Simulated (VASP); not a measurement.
# BaZrO3 (Pm-3m) in VASP: a series of runs, part 2 of 2

VASP 6.6.1.

## Step 4: Single point, PBE, non-collinear spin, zero start, spin-orbit coupling (15.06 Å³/atom)

This run uses another cell than the first one, of 15.06 Å³/atom.

The input, INCAR:

```
  ALGO = Normal
  EDIFF = 1E-6
  ENCUT = 520
  GGA = PE
  GGA_COMPAT = F
  ISIF = 2
  ISMEAR = 0
  LASPH = T
  LCHARG = F
  LMAXMIX = 4
  LORBIT = 11
  LORBMOM = T
  LREAL = F
  LSORBIT = T
  LWAVE = F
  MAGMOM = 0 0 0 0 0 0 0 0 0 0 0 0 0 0 0
  NBANDS = 55
  NELM = 150
  PREC = Accurate
  SIGMA = 0.05
```

The input, KPOINTS:

```
k-points
0
Gamma
  6 6 6
```

The input, POSCAR:

```
BaZrO3
1.0
    4.2227499515      0.0000000000      0.0000000000
    0.0000000000      4.2227499515      0.0000000000
    0.0000000000      0.0000000000      4.2227499515
Ba Zr O
1 1 3
Direct
    0.0000000000      0.0000000000      0.0000000000
    0.5000000000      0.5000000000      0.5000000000
    0.0000000000      0.5000000000      0.5000000000
    0.5000000000      0.5000000000      0.0000000000
    0.5000000000      0.0000000000      0.5000000000
```

Potentials or basis: VASP PAW PBE potentials, release 64 (Ba_sv, Zr_sv, O).

Run with:

```sh
> cat potpaw_PBE.64/Ba_sv/POTCAR potpaw_PBE.64/Zr_sv/POTCAR potpaw_PBE.64/O/POTCAR > POTCAR
> mpirun -np 1 vasp_ncl > vasp.out
```

OUTCAR:

```text
EDIFF = 1E-6
   ENCUT = 520
   GGA = PE
   ISIF = 2
   ISMEAR = 0
   LASPH = T
   LORBIT = 11
   LREAL = F
   LSORBIT = T
   NELM = 150
   PREC = Accurate

 ion  position               nearest neighbor table
   1  0.000  0.000  0.000-   3 2.99   4 2.99   5 2.99   3 2.99   5 2.99   3 2.99   4 2.99   3 2.99
                             4 2.99   5 2.99   5 2.99   4 2.99   2 3.66   2 3.66   2 3.66   2 3.66
   2  0.500  0.500  0.500-   3 2.11   4 2.11   5 2.11   4 2.11   5 2.11   3 2.11   1 3.66   1 3.66
                             1 3.66   1 3.66   1 3.66   1 3.66   1 3.66   1 3.66
   3  0.000  0.500  0.500-   2 2.11   2 2.11   1 2.99   1 2.99   1 2.99   1 2.99
   4  0.500  0.500  0.000-   2 2.11   2 2.11   1 2.99   1 2.99   1 2.99   1 2.99
   5  0.500  0.000  0.500-   2 2.11   2 2.11   1 2.99   1 2.99   1 2.99   1 2.99

  LATTYP: Found a simple cubic cell.
 ALAT       =     4.2227499515

  Lattice vectors:

 A1 = (   4.2227499515,   0.0000000000,   0.0000000000)
 A2 = (   0.0000000000,   4.2227499515,   0.0000000000)
 A3 = (   0.0000000000,   0.0000000000,   4.2227499515)

Analysis of symmetry for initial positions (statically):
=====================================================================
 Subroutine PRICEL returns:
 Original cell was already a primitive cell.

 Routine SETGRP: Setting up the symmetry group for a
 simple cubic supercell.

 Subroutine GETGRP returns: Found 48 space group operations
 (whereof 48 operations were pure point group operations)
 out of a pool of 48 trial point group operations.

The static configuration has the point symmetry O_h .

Analysis of symmetry for dynamics (positions and initial velocities):
=====================================================================
 Subroutine PRICEL returns:
 Original cell was already a primitive cell.

 Routine SETGRP: Setting up the symmetry group for a
 simple cubic supercell.

 Subroutine GETGRP returns: Found 48 space group operations
 (whereof 48 operations were pure point group operations)
 out of a pool of 48 trial point group operations.

The dynamic configuration has the point symmetry O_h .

Analysis of structural, dynamic, and magnetic symmetry:
=====================================================================
 Subroutine PRICEL returns:
 Original cell was already a primitive cell.

 Routine SETGRP: Setting up the symmetry group for a
 simple cubic supercell.

 Subroutine GETGRP returns: Found 48 space group operations
 (whereof 48 operations were pure point group operations)
 out of a pool of 48 trial point group operations.

The overall configuration has the point symmetry O_h .

 Subroutine INISYM returns: Found 48 space group operations
 (whereof 48 operations are pure point group operations),
 and found     1 'primitive' translations

----------------------------------------------------------------------------------------

                                     Primitive cell

[... 1259 lines left out ...]
  Total        0.6668599      0.6668599      0.6668599     -0.0000000     -0.0000000      0.0000000
  in kB       14.1892383     14.1892383     14.1892383     -0.0000000     -0.0000000      0.0000000
  external PRESSURE =      14.1892383 kB  Pullay stress =       0.0000000 kB

 VOLUME and BASIS-vectors are now :
 -----------------------------------------------------------------------------
  energy-cutoff  :      520.00
  volume of cell :       75.30
      direct lattice vectors                 reciprocal lattice vectors
     4.222749951  0.000000000  0.000000000     0.236812506  0.000000000  0.000000000
     0.000000000  4.222749951  0.000000000     0.000000000  0.236812506  0.000000000
     0.000000000  0.000000000  4.222749951     0.000000000  0.000000000  0.236812506

 POSITION                                       TOTAL-FORCE (eV/Angst)
 -----------------------------------------------------------------------------------
      0.00000      0.00000      0.00000         0.000000      0.000000      0.000000
      2.11137      2.11137      2.11137         0.000000      0.000000      0.000000
      0.00000      2.11137      2.11137         0.000000      0.000000      0.000000
      2.11137      2.11137      0.00000         0.000000      0.000000      0.000000
      2.11137      0.00000      2.11137         0.000000      0.000000      0.000000
 -----------------------------------------------------------------------------------
    total drift:                                0.000000     -0.000000     -0.000000

  FREE ENERGIE OF THE ION-ELECTRON SYSTEM (eV)
  ---------------------------------------------------
  free  energy   TOTEN  =       -41.9804031900 eV

  energy  without entropy=      -41.9804031900  energy(sigma->0) =      -41.98040319

 orbital moment (x)

 # of ion     p       d       tot
 ----------------------------------------
  1         0.000  -0.000  -0.000
  2         0.000  -0.000  -0.000
  3        -0.000   0.000  -0.000
  4        -0.000   0.000  -0.000
  5         0.000   0.000   0.000
 ----------------------------------------
           -0.000  -0.000  -0.000

 orbital moment (y)

 # of ion     p       d       tot
 ----------------------------------------
  1         0.000   0.000   0.000
  2         0.000   0.000   0.000
  3        -0.000   0.000  -0.000
  4        -0.000   0.000  -0.000
  5         0.000   0.000   0.000
 ----------------------------------------
            0.000   0.000   0.000

 orbital moment (z)

 # of ion     p       d       tot
 ----------------------------------------
  1        -0.000   0.000  -0.000
  2         0.000   0.000   0.000
  3         0.000   0.000   0.000
  4         0.000   0.000   0.000
  5         0.000   0.000   0.000
 ----------------------------------------
           -0.000   0.000   0.000

 Spin-Orbit-Coupling matrix elements

 Ion:    1  E_soc:     -0.3844914
 l=   1
     0.0000000    -0.0639430    -0.0639430
    -0.0639430     0.0000000    -0.0639430
    -0.0639430    -0.0639430     0.0000000
 l=   2
     0.0000000    -0.0000314     0.0000000    -0.0000314    -0.0001075
    -0.0000314     0.0000000    -0.0000806    -0.0000314    -0.0000269
     0.0000000    -0.0000806     0.0000000    -0.0000806     0.0000000
    -0.0000314    -0.0000314    -0.0000806     0.0000000    -0.0000269
    -0.0001075    -0.0000269     0.0000000    -0.0000269     0.0000000
 l=   3
     0.0000000     0.0000000     0.0000000     0.0000000     0.0000000     0.0000000     0.0000000
     0.0000000     0.0000000     0.0000000     0.0000000     0.0000000     0.0000000     0.0000000
     0.0000000     0.0000000     0.0000000     0.0000000     0.0000000     0.0000000     0.0000000
     0.0000000     0.0000000     0.0000000     0.0000000     0.0000000     0.0000000     0.0000000
[... 69 lines left out ...]
 l=   2
     0.0000000     0.0000000     0.0000000     0.0000000     0.0000000
     0.0000000     0.0000000     0.0000000     0.0000000     0.0000000
     0.0000000     0.0000000     0.0000000     0.0000000     0.0000000
     0.0000000     0.0000000     0.0000000     0.0000000     0.0000000
     0.0000000     0.0000000     0.0000000     0.0000000     0.0000000
 l=   3
     0.0000000     0.0000000     0.0000000     0.0000000     0.0000000     0.0000000     0.0000000
     0.0000000     0.0000000     0.0000000     0.0000000     0.0000000     0.0000000     0.0000000
     0.0000000     0.0000000     0.0000000     0.0000000     0.0000000     0.0000000     0.0000000
     0.0000000     0.0000000     0.0000000     0.0000000     0.0000000     0.0000000     0.0000000
     0.0000000     0.0000000     0.0000000     0.0000000     0.0000000     0.0000000     0.0000000
     0.0000000     0.0000000     0.0000000     0.0000000     0.0000000     0.0000000     0.0000000
     0.0000000     0.0000000     0.0000000     0.0000000     0.0000000     0.0000000     0.0000000

 total charge

# of ion       s       p       d       tot
------------------------------------------
    1        2.000   5.631   0.259   7.890
    2        2.194   6.079   1.402   9.675
    3        1.561   3.476   0.000   5.036
    4        1.561   3.476   0.000   5.036
    5        1.561   3.476   0.000   5.036
--------------------------------------------------
tot          8.876  22.137   1.661  32.674

 magnetization (x)

# of ion       s       p       d       tot
------------------------------------------
    1        0.000  -0.000   0.000   0.000
    2       -0.000   0.000   0.000   0.000
    3        0.000  -0.000   0.000  -0.000
    4       -0.000   0.000   0.000   0.000
    5        0.000   0.000   0.000   0.000
--------------------------------------------------
tot          0.000   0.000   0.000   0.000

 magnetization (y)

# of ion       s       p       d       tot
------------------------------------------
    1       -0.000  -0.000   0.000   0.000
    2       -0.000  -0.000   0.000  -0.000
    3       -0.000   0.000   0.000  -0.000
    4        0.000  -0.000   0.000  -0.000
    5       -0.000   0.000   0.000   0.000
--------------------------------------------------
tot         -0.000   0.000   0.000   0.000

 magnetization (z)

# of ion       s       p       d       tot
------------------------------------------
    1        0.000   0.000   0.000   0.000
    2        0.000   0.000  -0.000   0.000
    3        0.000   0.000   0.000   0.000
    4       -0.000  -0.000   0.000  -0.000
    5       -0.000  -0.000   0.000  -0.000
--------------------------------------------------
tot          0.000   0.000   0.000   0.000
```

Wall time 1.8 min (1 thread of AMD EPYC 9R45 (Zen 5), shared host); peak memory 0.34 GiB.

Results:

```
Free energy                                           : -41.9804 eV
Pressure                                              : 1.4 GPa
Net moment                                            : 0.00 μB per cell
Valence electrons inside the program's atomic spheres : Ba 7.89; Zr 9.68; O 5.04
```

Moments on the atoms (μB; x, y, z):
```
Ba  0.00 0.00 0.00
Zr  0.00 0.00 0.00
O   0.00 0.00 0.00
O   0.00 0.00 0.00
O   0.00 0.00 0.00
```

## Step 5: Summary

```tsv
cell	pressure (GPa)	moment (μB)
a = 4.170 Å, 5 atoms	7.8	0.00
a = 4.199 Å, 5 atoms	4.2	0.00
a = 4.223 Å, 5 atoms	1.4	0.00
```

Alike in all rows: task single point; level PBE; potentials or basis VASP PAW PBE potentials, release 64 (Ba_sv, Zr_sv, O); spin non-collinear, zero start, SOC; k mesh 6 × 6 × 6; cutoff (eV) 520; smearing gaussian 0.05 eV.

Caveats: the cell stands under pressure (at least some runs).

Absolute energies hang on the potentials; compare differences alone.
